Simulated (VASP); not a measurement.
# Mo in VASP: a series of runs

Runs on Mo. Level: PBE. Tasks: single point.

Program: VASP 6.6.1. These are calculated values, not measurements. Logs are shortened: lines on timing, memory, paths and dates and some standing lists are left out, and cuts for length are marked.

## (1) The cell of the first run

The cell holds a slab with vacuum, 5 atoms: a = 2.737 Å, b = 2.737 Å, c = 24.940 Å, α = 90.00°, β = 90.00°, γ = 109.47°.

## (2) Single point, PBE

The input, INCAR:

```
SYSTEM = Mo
PREC = Accurate
ENCUT = 520
EDIFF = 1E-6
ISMEAR = -1
SIGMA = 0.1
LREAL = .FALSE.
LASPH = .TRUE.
NELM = 60
ALGO = Normal
ISIF = 2
LWAVE = .FALSE.
LCHARG = .FALSE.
LDIPOL = .TRUE.
IDIPOL = 3
DIPOL = 0.5 0.5 0.500
GGA = PE
NBANDS = 43
```

The input, KPOINTS:

```
Automatic mesh
0
G
  13 13 1
  0 0 0
```

The input, POSCAR:

```
Mo
1.0
    2.7373676766      0.0000000000      0.0000000000
   -0.9124558922      2.5808149956      0.0000000000
    0.0000000000      0.0000000000     24.9402000000
Mo
5
Direct
    0.0000000000      0.0000000000      0.3245207406
    0.5000000000      0.5000000000      0.4098676226
    0.0000000000      0.0000000000      0.4999999999
    0.5000000000      0.5000000000      0.5901323776
    0.0000000000      0.0000000000      0.6754792593
```

Potentials or basis: VASP PAW PBE potentials, release 64 (Mo_sv).

Started as:

```sh
$ cat potpaw_PBE.64/Mo_sv/POTCAR > POTCAR
$ mpirun -np 1 vasp_std > vasp.out
```

OUTCAR:

```text
SYSTEM = Mo
   PREC = Accurate
   ENCUT = 520
   EDIFF = 1E-6
   ISMEAR = -1
   LREAL = .FALSE.
   LASPH = .TRUE.
   NELM = 60
   ISIF = 2
   GGA = PE

 ion  position               nearest neighbor table
   1  0.000  0.000  0.325-   2 2.65   2 2.65   2 3.09   2 3.09
   2  0.500  0.500  0.410-   1 2.65   1 2.65   3 2.75   3 2.75   1 3.09   1 3.09   3 3.17   3 3.17

   3  0.000  0.000  0.500-   2 2.75   2 2.75   4 2.75   4 2.75   2 3.17   2 3.17   4 3.17   4 3.17

   4  0.500  0.500  0.590-   5 2.65   5 2.65   3 2.75   3 2.75   5 3.09   5 3.09   3 3.17   3 3.17

   5  0.000  0.000  0.675-   4 2.65   4 2.65   4 3.09   4 3.09

  LATTYP: Found a base centered orthorhombic cell.
 ALAT       =     3.1608399299
 B/A-ratio  =     1.4142135624
 C/A-ratio  =     7.8903710891

  Lattice vectors:

 A1 = (   2.7373676766,   0.0000000000,   0.0000000000)
 A2 = (  -0.9124558922,   2.5808149956,   0.0000000000)
 A3 = (   0.0000000000,   0.0000000000,  24.9402000000)

Analysis of symmetry for initial positions (statically):
=====================================================================
 Subroutine PRICEL returns:
 Original cell was already a primitive cell.

 Routine SETGRP: Setting up the symmetry group for a
 base centered orthorhombic supercell.

 Subroutine GETGRP returns: Found  8 space group operations
 (whereof  8 operations were pure point group operations)
 out of a pool of  8 trial point group operations.

The static configuration has the point symmetry D_2h.

Analysis of symmetry for dynamics (positions and initial velocities):
=====================================================================
 Subroutine PRICEL returns:
 Original cell was already a primitive cell.

 Routine SETGRP: Setting up the symmetry group for a
 base centered orthorhombic supercell.

 Subroutine GETGRP returns: Found  8 space group operations
 (whereof  8 operations were pure point group operations)
 out of a pool of  8 trial point group operations.

The dynamic configuration has the point symmetry D_2h.

 Subroutine INISYM returns: Found  8 space group operations
 (whereof  8 operations are pure point group operations),
 and found     1 'primitive' translations

----------------------------------------------------------------------------------------

                                     Primitive cell

  volume of cell :     176.1935

  direct lattice vectors                    reciprocal lattice vectors
     2.737367677  0.000000000  0.000000000     0.365314462  0.129158167  0.000000000
    -0.912455892  2.580814996  0.000000000     0.000000000  0.387474500  0.000000000
     0.000000000  0.000000000 24.940200000     0.000000000  0.000000000  0.040095909

  length of vectors
     2.737367677  2.737367677 24.940200000     0.387474500  0.387474500  0.040095909

  position of ions in fractional coordinates (direct lattice)
     0.000000000  0.000000000  0.324520741
     0.500000000  0.500000000  0.409867623
     0.000000000  0.000000000  0.500000000
     0.500000000  0.500000000  0.590132378
     0.000000000  0.000000000  0.675479259

  ion indices of the primitive-cell ions
   primitive index   ion index
                 1           1
                 2           2
                 3           3
                 4           4
                 5           5

----------------------------------------------------------------------------------------

 KPOINTS: Automatic mesh

Automatic generation of k-mesh.
 Grid dimensions read from file:
 generate k-points for:   13   13    1

 Generating k-lattice:

  Cartesian coordinates                     Fractional coordinates (reciprocal lattice)
     0.028101112  0.009935244  0.000000000     0.076923077  0.000000000  0.000000000
     0.000000000  0.029805731  0.000000000     0.000000000  0.076923077  0.000000000
     0.000000000  0.000000000  0.040095909     0.000000000  0.000000000  1.000000000

  Length of vectors
     0.029805731  0.029805731  0.040095909

  Shift w.r.t. Gamma in fractional coordinates (k-lattice)
     0.000000000  0.000000000  0.000000000

 Subroutine IBZKPT returns following result:
 ===========================================

 Found     49 irreducible k-points:

 Following reciprocal coordinates:
            Coordinates               Weight
  0.000000  0.000000  0.000000      1.000000
  0.076923 -0.000000  0.000000      4.000000
  0.153846 -0.000000  0.000000      4.000000
  0.230769  0.000000  0.000000      4.000000
  0.307692 -0.000000  0.000000      4.000000
  0.384615  0.000000  0.000000      4.000000
[... 16 lines left out ...]
  0.384615  0.153846  0.000000      4.000000
  0.461538  0.153846  0.000000      4.000000
 [... further k-points ...]
   k-points           NKPTS =     49   k-points in BZ     NKDIM =     49   number of bands    NBANDS=     43
   number of dos      NEDOS =    301   number of ions     NIONS =      5
   total plane-waves  NPLWV =  76800
   dimension x,y,z NGX =    20 NGY =   20 NGZ =  192
   dimension x,y,z NGXF=    40 NGYF=   40 NGZF=  384
   ions per type =               5
   NGX,Y,Z   is equivalent  to a cutoff of  12.15, 12.15, 12.80 a.u.
   NGXF,Y,Z  is equivalent  to a cutoff of  24.29, 24.29, 25.60 a.u.
 SYSTEM =  Mo
   PREC   = accura    normal or accurate (medium, high low for compatibility)
   ISTART =      0    job   : 0-new  1-cont  2-samecut
   ICHARG =      2    charge: 1-file 2-atom 10-const
   ISPIN  =      1    spin polarized calculation?
   LNONCOLLINEAR =      F non collinear calculations
   LSORBIT =      F    spin-orbit coupling
   LASPH  =      T    aspherical Exc in radial PAW
   ENCUT  =  520.0 eV  38.22 Ry    6.18 a.u.   5.09  5.09 46.37*2*pi/ulx,y,z
   NELM   =     60;   NELMIN=  2; NELMDL= -5     # of ELM steps
   EDIFF  = 0.1E-05   stopping-criterion for ELM
   LREAL  =      F    real-space projection
   EDIFFG = 0.1E-04   stopping-criterion for IOM
   NSW    =      0    number of steps for IOM
   IBRION =     -1    ionic relax: 0-MD 1-quasi-New 2-CG
   NFREE  =      0    steps in history (QN), initial steepest desc. (CG)
   ISIF   =      2    stress and relaxation
   ISYM   =      2    0-nonsym 1-usesym 2-fastsym
   POTIM  = 0.5000    time-step for ionic-motion
   TEBEG  =    0.0;   TEEND  =   0.0 temperature during run
   PSTRESS=    0.0 pullay stress
   NELECT =      70.0000    total number of electrons
   NUPDOWN=      -1.0000    fix difference up-down
   EMIN   =  10.00;   EMAX   =-10.00  energy-range for DOS
   EFERMI =   0.00;   METHOD = LEGACY
   ISMEAR =    -1;   SIGMA  =   0.10  broadening in eV -4-tet -1-fermi 0-gaus
   EFERMI_NEDOS =   21; number of points for ismear=-14 and -15
   IALGO  =     38    algorithm
   IMIX   =      4    mixing-type and parameters
     AMIX     =   0.40;   BMIX     =  1.00
     AMIX_MAG =   1.60;   BMIX_MAG =  1.00
  volume/ion in A,a.u.               =      35.24       237.80
  Fermi-wavevector in a.u.,A,eV,Ry     =   1.203495  2.274275 19.706673  1.448400
  Thomas-Fermi vector in A             =   2.339247
   LORBIT       =      0    0 simple, 1 ext, 2 COOP (PROOUT), +10 PAW based schemes
   GGA     = PE    functional components
   LHFCALC =     F    Hartree Fock is set to
   AEXX    =    0.0000 exact exchange contribution
   IVDW    =     0    specifies the selected vdW correction
   LEPSILON=     F    determine dielectric tensor
   LRPA    =     F    only Hartree local field effects (RPA)
 non-spin polarized calculation
  energy-cutoff  :      520.00
  volume of cell :      176.19
 maximum number of plane-waves:      4788
   NGX = 11   NGY = 11   NGZ = 93

 number of electron      69.9999993 magnetization

 dipolmoment           0.000000      0.000000     -0.000000 electrons x Angstroem

 Free energy of the ion-electron system (eV)
  ---------------------------------------------------
  ext. energy  EPLUGINS =         0.00000000
  ---------------------------------------------------
  free energy    TOTEN  =       -52.28730021 eV

  energy without entropy =      -52.14522196  energy(sigma->0) =      -52.21626108

 E-fermi :   3.1616     XC(G=0):  -6.7767

 val. band max:        3.1582757417   @ k =  -0.2308   0.2308   0.0000
 cond. band min:       3.1773762798   @ k =  -0.2308   0.1538   0.0000
 fundamental gap:      0.0191005381
 Fermi energy:         3.1615640842

 k-point     1 :       0.0000    0.0000    0.0000
  band No.  band energies     occupation
      1     -58.1373      2.00000
      2     -58.0860      2.00000
      3     -57.9610      2.00000
      4     -57.7964      2.00000
      5     -57.7919      2.00000
      6     -32.7254      2.00000
[... 35 lines left out ...]
     42       4.6048      0.00000
     43       4.7683      0.00000

 k-point     2 :       0.0769   -0.0000    0.0000
  band No.  band energies     occupation
      1     -58.1270      2.00000
      2     -58.0772      2.00000
      3     -57.9548      2.00000
      4     -57.7908      2.00000
      5     -57.7867      2.00000
      6     -32.7043      2.00000
[... 35 lines left out ...]
     42       4.5399      0.00000
     43       4.7028      0.00000

 k-point     3 :       0.1538   -0.0000    0.0000
  band No.  band energies     occupation
      1     -58.0979      2.00000
      2     -58.0525      2.00000
      3     -57.9382      2.00000
      4     -57.7753      2.00000
      5     -57.7723      2.00000
      6     -32.6446      2.00000
[... 35 lines left out ...]
     42       4.4747      0.00000
     43       4.7036      0.00000

 k-point     4 :       0.2308    0.0000    0.0000
  band No.  band energies     occupation
      1     -58.0552      2.00000
      2     -58.0172      2.00000
      3     -57.9160      2.00000
      4     -57.7538      2.00000
      5     -57.7521      2.00000
      6     -32.5609      2.00000
[... 863 lines left out ...]
     42       5.4233      0.00000
     43       5.4560      0.00000

 k-point    23 :       0.3846    0.1538    0.0000
  band No.  band energies     occupation
      1     -57.9163      2.00000
      2     -57.9161      2.00000
      3     -57.8713      2.00000
      4     -57.6921      2.00000
      5     -57.6921      2.00000
      6     -32.6932      2.00000
[... 35 lines left out ...]
     42       5.3827      0.00000
     43       5.6394      0.00000

 k-point    24 :       0.4615    0.1538    0.0000
  band No.  band energies     occupation
      1     -57.9142      2.00000
      2     -57.9078      2.00000
      3     -57.8551      2.00000
      4     -57.6804      2.00000
      5     -57.6804      2.00000
      6     -32.7378      2.00000
[... 35 lines left out ...]
     42       5.4016      0.00000
     43       5.8737      0.00000

 [... further k-points ...]

------------------------ aborting loop because EDIFF is reached ----------------------------------------

 vacuum level on the upper side and lower side of the slab       (xc-potential included)        -0.184        -0.184

  FORCE on cell =-STRESS in cart. coord.  units (eV):
  Direction    XX          YY          ZZ          XY          YZ          ZX
  --------------------------------------------------------------------------------------
  -------------------------------------------------------------------------------------
  Total       -2.1097688     -2.1587877      0.2069255     -0.0693233      0.0000000      0.0000000
  in kB      -19.1847216    -19.6304647      1.8816316     -0.6303759      0.0000000      0.0000000
  external PRESSURE =     -12.3111849 kB  Pullay stress =       0.0000000 kB

 VOLUME and BASIS-vectors are now :
 -----------------------------------------------------------------------------
  energy-cutoff  :      520.00
  volume of cell :      176.19
      direct lattice vectors                 reciprocal lattice vectors
     2.737367677  0.000000000  0.000000000     0.365314462  0.129158167  0.000000000
    -0.912455892  2.580814996  0.000000000     0.000000000  0.387474500  0.000000000
     0.000000000  0.000000000 24.940200000     0.000000000  0.000000000  0.040095909

 POSITION                                       TOTAL-FORCE (eV/Angst)
 -----------------------------------------------------------------------------------
      0.00000      0.00000      8.09361         0.000000     -0.000000     -0.029996
      0.91246      1.29041     10.22218        -0.000000      0.000000      0.006522
      0.00000      0.00000     12.47010        -0.000000      0.000000      0.000000
      0.91246      1.29041     14.71802        -0.000000      0.000000     -0.006522
      0.00000      0.00000     16.84659         0.000000      0.000000      0.029996
 -----------------------------------------------------------------------------------
    total drift:                                0.000000      0.000000     -0.000000

  FREE ENERGIE OF THE ION-ELECTRON SYSTEM (eV)
  ---------------------------------------------------
  free  energy   TOTEN  =       -52.2873002100 eV

  energy  without entropy=      -52.1452219556  energy(sigma->0) =      -52.21626108

 vacuum level on the upper side and lower side of the slab         7.536         7.536
```

Run time: 8.9 min. Hardware: 1 thread of Intel Xeon Platinum 8124M at 3.00GHz (Skylake/Cascade Lake), shared host; peak memory 0.41 GiB.

Results:

- Free energy: -52.2873 eV
- Largest force: 0.030 eV/Å
- Band gap on the k mesh: zero (bands 35 and 36 overlap by 2.21 eV)

Forces on the atoms (eV/Å):
```
Mo   0.000  0.000 -0.030
Mo   0.000  0.000  0.007
Mo   0.000  0.000  0.000
Mo   0.000  0.000 -0.007
Mo   0.000  0.000  0.030
```

Levels at points of the mesh, in eV from the Fermi level:
```
           k point  band 31  band 32  band 33  band 34  band 35  band 36  band 37  band 38  band 39  band 40
(0.00, 0.00, 0.00)    -1.42    -1.28    -1.25    -1.17    -0.89    -0.39     0.51     1.09     1.25     1.25
```

[end of part 1 of 2]
